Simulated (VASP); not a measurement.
Here is a VASP 6.6.1 calculation.

INCAR

```
SYSTEM = TaF3
  PREC = Accurate
  ENCUT = 600
  EDIFF = 1E-6
  ISMEAR = -1
  SIGMA = 0.1
  LREAL = .FALSE.
  LASPH = .TRUE.
  NELM = 120
  ALGO = Normal
  ISIF = 2
  LWAVE = .FALSE.
  LCHARG = .FALSE.
  GGA = PE
  NBANDS = 24
  GGA_COMPAT = .FALSE.
```

Contents of KPOINTS:

```
Automatic mesh
0
G
  3 3 3
  0 0 0
```

File POSCAR:

```
TaF3
1.0
    3.9012000000      0.0000000000      0.0000000000
    0.0000000000      3.9012000000      0.0000000000
    0.0000000000      0.0000000000      3.9012000000
Ta F
1 3
Direct
   -0.0026548556      0.0001303907      0.0011703497
    0.5150296500      0.0017916595      0.0021776599
   -0.0095035724      0.4914309729     -0.0136360076
    0.0197589969      0.0055357075      0.5003115956
```

Potentials or basis: VASP PAW PBE potentials, release 64 (Ta_pv, F).

The run is started by

```bash
$ cat potpaw_PBE.64/Ta_pv/POTCAR potpaw_PBE.64/F/POTCAR > POTCAR
$ mpirun -np 1 vasp_std > vasp.out
```

Task: What does it give for the band gap on the k mesh?

Result: Zero (band 16 reaches 5.87 eV, above the bottom of band 17 at 3.73 eV).

Task: Estimate the largest force.

Result: 2.939 eV/Å.

Task: Estimate the pressure.

Result: 27.8 GPa.

Stress tensor (GPa, compression positive):
```
28.31 -0.08 -0.02
-0.08 27.88 -0.11
-0.02 -0.11 27.16
```

Caveat: the k points lie up to 0.54 Å⁻¹ apart; spin-orbit coupling is left out, which moves the levels of the heavy elements; forces of over 1 eV/Å act on the atoms, so gaps and moduli don't describe the material at rest.

Cost: the PBE single point behind this (4 atoms in its input) took 19 s of wall time on one MPI rank of Intel Xeon 6975P-C (Granite Rapids). The host was shared, so the time is rough.
